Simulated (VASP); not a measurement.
# CdS (F-43m) in VASP: further runs

Runs on CdS. Level: PBE. Tasks: single point.

Program: VASP 6.6.1. These are calculated values, not measurements. Logs are shortened: lines on timing, memory, paths and dates and some standing lists are left out, and cuts for length are marked.

## (1) The cell of the first run

The structure is cubic, space group F-43m (No. 216). The conventional cell has a = 5.927 Å, b = 5.927 Å, c = 5.927 Å, α = 90.00°, β = 90.00°, γ = 90.00°. Cd (site symmetry -43m) has 4 S at 2.57 Å within 3.4 Å. Within 3.4 Å of S (site symmetry -43m) lie 4 Cd at 2.57 Å.

## (2) Single point, PBE

INCAR

```
PREC = Accurate
ENCUT = 500
EDIFF = 1E-6
ISMEAR = 0
SIGMA = 0.02
LREAL = F
LASPH = T
NELM = 120
ALGO = Normal
ISIF = 2
LWAVE = F
LCHARG = F
GGA = PE
NBANDS = 16
GGA_COMPAT = F
```

KPOINTS

```
Automatic mesh
0
Gamma
  8 8 8
```

POSCAR

```
CdS
1.0
    0.0000000000      2.9634773978      2.9634773978
    2.9634773978      0.0000000000      2.9634773978
    2.9634773978      2.9634773978      0.0000000000
Cd S
1 1
Direct
    0.0000000000      0.0000000000      0.0000000000
    0.2500000000      0.2500000000      0.2500000000
```

Potentials or basis: VASP PAW PBE potentials, release 64 (Cd, S).

Run with:

```console
> cat potpaw_PBE.64/Cd/POTCAR potpaw_PBE.64/S/POTCAR > POTCAR
> mpirun -np 1 vasp_std > vasp.out
```

OUTCAR:

```text
PREC = Accurate
   ENCUT = 500
   EDIFF = 1E-6
   ISMEAR = 0
   LREAL = F
   LASPH = T
   NELM = 120
   ISIF = 2
   GGA = PE

 ion  position               nearest neighbor table
   1  0.000  0.000  0.000-   2 2.57   2 2.57   2 2.57   2 2.57
   2  0.250  0.250  0.250-   1 2.57   1 2.57   1 2.57   1 2.57

  LATTYP: Found a face centered cubic cell.
 ALAT       =     5.9269547956

  Lattice vectors:

 A1 = (   0.0000000000,   2.9634773978,   2.9634773978)
 A2 = (   2.9634773978,   0.0000000000,   2.9634773978)
 A3 = (   2.9634773978,   2.9634773978,   0.0000000000)

Analysis of symmetry for initial positions (statically):
=====================================================================
 Subroutine PRICEL returns:
 Original cell was already a primitive cell.

 Routine SETGRP: Setting up the symmetry group for a
 face centered cubic supercell.

 Subroutine GETGRP returns: Found 24 space group operations
 (whereof 24 operations were pure point group operations)
 out of a pool of 48 trial point group operations.

The static configuration has the point symmetry T_d .

Analysis of symmetry for dynamics (positions and initial velocities):
=====================================================================
 Subroutine PRICEL returns:
 Original cell was already a primitive cell.

 Routine SETGRP: Setting up the symmetry group for a
 face centered cubic supercell.

 Subroutine GETGRP returns: Found 24 space group operations
 (whereof 24 operations were pure point group operations)
 out of a pool of 48 trial point group operations.

The dynamic configuration has the point symmetry T_d .

 Subroutine INISYM returns: Found 24 space group operations
 (whereof 24 operations are pure point group operations),
 and found     1 'primitive' translations

----------------------------------------------------------------------------------------

                                     Primitive cell

  volume of cell :      52.0517

  direct lattice vectors                    reciprocal lattice vectors
     0.000000000  2.963477398  2.963477398    -0.168720706  0.168720706  0.168720706
     2.963477398  0.000000000  2.963477398     0.168720706 -0.168720706  0.168720706
     2.963477398  2.963477398  0.000000000     0.168720706  0.168720706 -0.168720706

  length of vectors
     4.190989928  4.190989928  4.190989928     0.292232836  0.292232836  0.292232836

  position of ions in fractional coordinates (direct lattice)
     0.000000000  0.000000000  0.000000000
     0.250000000  0.250000000  0.250000000

  ion indices of the primitive-cell ions
   primitive index   ion index
                 1           1
                 2           2

----------------------------------------------------------------------------------------

 KPOINTS: Automatic mesh

Automatic generation of k-mesh.
 Grid dimensions read from file:
 generate k-points for:    8    8    8

 Generating k-lattice:

  Cartesian coordinates                     Fractional coordinates (reciprocal lattice)
    -0.021090088  0.021090088  0.021090088     0.125000000  0.000000000  0.000000000
     0.021090088 -0.021090088  0.021090088     0.000000000  0.125000000  0.000000000
     0.021090088  0.021090088 -0.021090088     0.000000000  0.000000000  0.125000000

  Length of vectors
     0.036529104  0.036529104  0.036529104

  Shift w.r.t. Gamma in fractional coordinates (k-lattice)
     0.000000000  0.000000000  0.000000000

 Subroutine IBZKPT returns following result:
 ===========================================

 Found     29 irreducible k-points:

 Following reciprocal coordinates:
            Coordinates               Weight
  0.000000  0.000000  0.000000      1.000000
  0.125000  0.000000  0.000000      8.000000
  0.250000  0.000000  0.000000      8.000000
  0.375000  0.000000  0.000000      8.000000
  0.500000  0.000000  0.000000      4.000000
  0.125000  0.125000  0.000000      6.000000
[... 16 lines left out ...]
  0.500000  0.250000  0.125000     48.000000
 -0.375000  0.250000  0.125000     24.000000
 [... further k-points ...]
   k-points           NKPTS =     29   k-points in BZ     NKDIM =     29   number of bands    NBANDS=     16
   number of dos      NEDOS =    301   number of ions     NIONS =      2
   total plane-waves  NPLWV =  32768
   dimension x,y,z NGX =    32 NGY =   32 NGZ =   32
   dimension x,y,z NGXF=    64 NGYF=   64 NGZF=   64
   ions per type =               1   1
   NGX,Y,Z   is equivalent  to a cutoff of  12.69, 12.69, 12.69 a.u.
   NGXF,Y,Z  is equivalent  to a cutoff of  25.39, 25.39, 25.39 a.u.
 SYSTEM =  unknown system
   PREC   = accura    normal or accurate (medium, high low for compatibility)
   ISTART =      0    job   : 0-new  1-cont  2-samecut
   ICHARG =      2    charge: 1-file 2-atom 10-const
   ISPIN  =      1    spin polarized calculation?
   LNONCOLLINEAR =      F non collinear calculations
   LSORBIT =      F    spin-orbit coupling
   LASPH  =      T    aspherical Exc in radial PAW
   ENCUT  =  500.0 eV  36.75 Ry    6.06 a.u.   7.64  7.64  7.64*2*pi/ulx,y,z
   NELM   =    120;   NELMIN=  2; NELMDL= -5     # of ELM steps
   EDIFF  = 0.1E-05   stopping-criterion for ELM
   LREAL  =      F    real-space projection
   EDIFFG = 0.1E-04   stopping-criterion for IOM
   NSW    =      0    number of steps for IOM
   IBRION =     -1    ionic relax: 0-MD 1-quasi-New 2-CG
   NFREE  =      0    steps in history (QN), initial steepest desc. (CG)
   ISIF   =      2    stress and relaxation
   ISYM   =      2    0-nonsym 1-usesym 2-fastsym
   POTIM  = 0.5000    time-step for ionic-motion
   TEBEG  =    0.0;   TEEND  =   0.0 temperature during run
   PSTRESS=    0.0 pullay stress
   NELECT =      18.0000    total number of electrons
   NUPDOWN=      -1.0000    fix difference up-down
   EMIN   =  10.00;   EMAX   =-10.00  energy-range for DOS
   EFERMI =   0.00;   METHOD = LEGACY
   ISMEAR =     0;   SIGMA  =   0.02  broadening in eV -4-tet -1-fermi 0-gaus
   EFERMI_NEDOS =   21; number of points for ismear=-14 and -15
   IALGO  =     38    algorithm
   IMIX   =      4    mixing-type and parameters
     AMIX     =   0.40;   BMIX     =  1.00
     AMIX_MAG =   1.60;   BMIX_MAG =  1.00
  volume/ion in A,a.u.               =      26.03       175.63
  Fermi-wavevector in a.u.,A,eV,Ry     =   1.149090  2.171465 17.965239  1.320408
  Thomas-Fermi vector in A             =   2.285762
   LORBIT       =      0    0 simple, 1 ext, 2 COOP (PROOUT), +10 PAW based schemes
   GGA     = PE    functional components
   LHFCALC =     F    Hartree Fock is set to
   AEXX    =    0.0000 exact exchange contribution
   IVDW    =     0    specifies the selected vdW correction
   LEPSILON=     F    determine dielectric tensor
   LRPA    =     F    only Hartree local field effects (RPA)
 non-spin polarized calculation
 Gauss-broadening in eV      SIGMA  =   0.02
  energy-cutoff  :      500.00
  volume of cell :       52.05
 maximum number of plane-waves:      1363
   NGX = 15   NGY = 15   NGZ = 15

 number of electron      18.0000001 magnetization

 Free energy of the ion-electron system (eV)
  ---------------------------------------------------
  ext. energy  EPLUGINS =         0.00000000
  ---------------------------------------------------
  free energy    TOTEN  =        -6.14712734 eV

  energy without entropy =       -6.14712734  energy(sigma->0) =       -6.14712734

 E-fermi :   1.0598     XC(G=0):  -8.9271

 val. band max:        0.9160632890   @ k =   0.0000   0.0000   0.0000
 cond. band min:       1.9591560736   @ k =   0.0000   0.0000   0.0000
 fundamental gap:      1.0430927846
 Fermi energy:         1.0597725104

 k-point     1 :       0.0000    0.0000    0.0000
  band No.  band energies     occupation
      1     -11.1714      2.00000
      2      -6.6516      2.00000
      3      -6.6516      2.00000
      4      -6.6516      2.00000
      5      -6.2346      2.00000
      6      -6.2346      2.00000
[... 8 lines left out ...]
     15      12.3214      0.00000
     16      12.3214      0.00000

 k-point     2 :       0.1250    0.0000    0.0000
  band No.  band energies     occupation
      1     -11.1156      2.00000
      2      -6.6319      2.00000
      3      -6.6319      2.00000
      4      -6.6000      2.00000
      5      -6.2354      2.00000
      6      -6.2354      2.00000
[... 8 lines left out ...]
     15      11.7430      0.00000
     16      12.7110      0.00000

 k-point     3 :       0.2500    0.0000    0.0000
  band No.  band energies     occupation
      1     -10.9803      2.00000
      2      -6.5890      2.00000
      3      -6.5890      2.00000
      4      -6.4207      2.00000
      5      -6.2306      2.00000
      6      -6.2306      2.00000
[... 8 lines left out ...]
     15      11.5104      0.00000
     16      12.1283      0.00000

 k-point     4 :       0.3750    0.0000    0.0000
  band No.  band energies     occupation
      1     -10.8452      2.00000
      2      -6.5560      2.00000
      3      -6.5560      2.00000
      4      -6.2133      2.00000
      5      -6.2133      2.00000
      6      -6.1076      2.00000
[... 8 lines left out ...]
     15      12.3285      0.00000
     16      12.3285      0.00000

 k-point     5 :       0.5000    0.0000    0.0000
  band No.  band energies     occupation
      1     -10.7896      2.00000
      2      -6.5458      2.00000
      3      -6.5458      2.00000
      4      -6.2017      2.00000
      5      -6.2017      2.00000
      6      -5.8953      2.00000
[... 8 lines left out ...]
     15      13.3551      0.00000
     16      13.3551      0.00000

 k-point     6 :       0.1250    0.1250    0.0000
  band No.  band energies     occupation
      1     -11.0971      2.00000
      2      -6.6127      2.00000
      3      -6.6127      2.00000
      4      -6.6080      2.00000
      5      -6.2482      2.00000
      6      -6.2236      2.00000
[... 8 lines left out ...]
     15      12.4276      0.00000
     16      13.2748      0.00000

 k-point     7 :       0.2500    0.1250    0.0000
  band No.  band energies     occupation
      1     -10.9887      2.00000
      2      -6.5850      2.00000
      3      -6.5667      2.00000
      4      -6.4789      2.00000
      5      -6.2499      2.00000
      6      -6.2129      2.00000
[... 8 lines left out ...]
     15      12.3103      0.00000
     16      13.4693      0.00000

 k-point     8 :       0.3750    0.1250    0.0000
  band No.  band energies     occupation
      1     -10.8541      2.00000
      2      -6.5517      2.00000
      3      -6.5283      2.00000
      4      -6.2923      2.00000
      5      -6.2000      2.00000
      6      -6.1460      2.00000
[... 8 lines left out ...]
     15      12.8113      0.00000
     16      12.9483      0.00000

 k-point     9 :       0.5000    0.1250    0.0000
  band No.  band energies     occupation
      1     -10.7730      2.00000
      2      -6.5347      2.00000
      3      -6.5161      2.00000
      4      -6.2360      2.00000
      5      -6.1988      2.00000
      6      -5.8839      2.00000
[... 8 lines left out ...]
     15      13.1676      0.00000
     16      13.3865      0.00000
[... 172 lines left out ...]
 k-point    19 :       0.5000    0.3750    0.0000
  band No.  band energies     occupation
      1     -10.6895      2.00000
      2      -6.4538      2.00000
      3      -6.3742      2.00000
      4      -6.3552      2.00000
      5      -6.1710      2.00000
      6      -5.8417      2.00000
[... 8 lines left out ...]
     15      13.5171      0.00000
     16      14.3862      0.00000

 k-point    20 :      -0.3750    0.3750    0.0000
  band No.  band energies     occupation
      1     -10.6827      2.00000
      2      -6.4737      2.00000
      3      -6.3963      2.00000
      4      -6.3102      2.00000
      5      -6.1954      2.00000
      6      -5.7235      2.00000
[... 8 lines left out ...]
     15      12.8260      0.00000
     16      14.9430      0.00000

 k-point    21 :       0.5000    0.5000    0.0000
  band No.  band energies     occupation
      1     -10.6716      2.00000
      2      -6.4530      2.00000
      3      -6.3478      2.00000
      4      -6.3478      2.00000
      5      -6.1592      2.00000
      6      -5.8344      2.00000
[... 8 lines left out ...]
     15      13.2619      0.00000
     16      14.2899      0.00000

 k-point    22 :       0.3750    0.2500    0.1250
  band No.  band energies     occupation
      1     -10.8810      2.00000
      2      -6.5421      2.00000
      3      -6.5198      2.00000
      4      -6.3642      2.00000
      5      -6.2245      2.00000
      6      -6.1782      2.00000
[... 8 lines left out ...]
     15      12.8207      0.00000
     16      14.6119      0.00000

 k-point    23 :       0.5000    0.2500    0.1250
  band No.  band energies     occupation
      1     -10.7748      2.00000
      2      -6.5110      2.00000
      3      -6.4886      2.00000
      4      -6.2874      2.00000
      5      -6.2048      2.00000
      6      -5.9635      2.00000
[... 8 lines left out ...]
     15      13.5270      0.00000
     16      13.8877      0.00000

 k-point    24 :      -0.3750    0.2500    0.1250
  band No.  band energies     occupation
      1     -10.7314      2.00000
      2      -6.5065      2.00000
      3      -6.4741      2.00000
      4      -6.2551      2.00000
      5      -6.2108      2.00000
      6      -5.7950      2.00000
[... 8 lines left out ...]
     15      13.0857      0.00000
     16      13.9285      0.00000

 [... further k-points ...]

------------------------ aborting loop because EDIFF is reached ----------------------------------------

  FORCE on cell =-STRESS in cart. coord.  units (eV):
  Direction    XX          YY          ZZ          XY          YZ          ZX
  --------------------------------------------------------------------------------------
  -------------------------------------------------------------------------------------
  Total        0.0893758      0.0893758      0.0893758      0.0000000      0.0000000      0.0000000
  in kB        2.7510335      2.7510335      2.7510335      0.0000000      0.0000000      0.0000000
  external PRESSURE =       2.7510335 kB  Pullay stress =       0.0000000 kB

 VOLUME and BASIS-vectors are now :
 -----------------------------------------------------------------------------
  energy-cutoff  :      500.00
  volume of cell :       52.05
      direct lattice vectors                 reciprocal lattice vectors
     0.000000000  2.963477398  2.963477398    -0.168720706  0.168720706  0.168720706
     2.963477398  0.000000000  2.963477398     0.168720706 -0.168720706  0.168720706
     2.963477398  2.963477398  0.000000000     0.168720706  0.168720706 -0.168720706

 POSITION                                       TOTAL-FORCE (eV/Angst)
 -----------------------------------------------------------------------------------
      0.00000      0.00000      0.00000         0.000000      0.000000      0.000000
      1.48174      1.48174      1.48174        -0.000000     -0.000000     -0.000000
 -----------------------------------------------------------------------------------
    total drift:                               -0.000000     -0.000000      0.000000

  FREE ENERGIE OF THE ION-ELECTRON SYSTEM (eV)
  ---------------------------------------------------
  free  energy   TOTEN  =        -6.1471273435 eV

  energy  without entropy=       -6.1471273435  energy(sigma->0) =       -6.14712734
```

It took 17 s on 1 thread of Intel Xeon (Emerald Rapids), shared host; peak memory 0.18 GiB.

What came out:

| Item | Value |
| --- | --- |
| Free energy | -6.1471 eV |
| Pressure | 0.3 GPa |
| Band gap on the k mesh | 1.04 eV |

Levels at points of the mesh, in eV from the valence-band top:
```
           k point  band 6  band 7  band 8  band 9  band 10  band 11  band 12  band 13
(0.00, 0.00, 0.00)   -7.15    0.00    0.00    0.00     1.04     6.55     6.55     6.55
(0.50, 0.00, 0.00)   -6.81   -4.12   -0.69   -0.69     2.94     7.01     7.01     7.33
(0.50, 0.50, 0.00)   -6.75   -3.75   -1.72   -1.72     3.63     4.28     9.04    10.49
```

## (3) Single point, PBE

INCAR

```
SYSTEM = CdS
PREC = Accurate
ENCUT = 500
EDIFF = 1E-6
ISMEAR = 0
SIGMA = 0.02
LREAL = .FALSE.
LASPH = .TRUE.
NELM = 120
ALGO = Normal
ISIF = 2
LWAVE = .FALSE.
LCHARG = .FALSE.
GGA = PE
NBANDS = 16
GGA_COMPAT = .FALSE.
```

KPOINTS

```
regular mesh
0
G
  8 8 8
  0 0 0
```

POSCAR is that of step 2.

Potentials or basis: VASP PAW PBE potentials, release 64 (Cd, S).

Run with:

```console
> cat potpaw_PBE.64/Cd/POTCAR potpaw_PBE.64/S/POTCAR > POTCAR
> mpirun -np 1 vasp_std > vasp.out
```

Wall time 13 s (1 thread of Intel Xeon 8481C, shared host); peak memory 0.18 GiB.

Results (log left out):

| Item | Value |
| --- | --- |
| Free energy | -6.1471 eV |
| Pressure | 0.3 GPa |
| Band gap on the k mesh | 1.04 eV |

Levels at points of the mesh, in eV from the valence-band top:
| k point | band 7 | band 8 | band 9 | band 10 | band 11 | band 12 |
| --- | --- | --- | --- | --- | --- | --- |
| (0.00, 0.00, 0.00) | 0.00 | 0.00 | 0.00 | 1.04 | 6.55 | 6.55 |
| (0.50, 0.00, 0.00) | -4.12 | -0.69 | -0.69 | 2.94 | 7.01 | 7.01 |
| (0.50, 0.50, 0.00) | -3.75 | -1.72 | -1.72 | 3.63 | 4.28 | 9.04 |
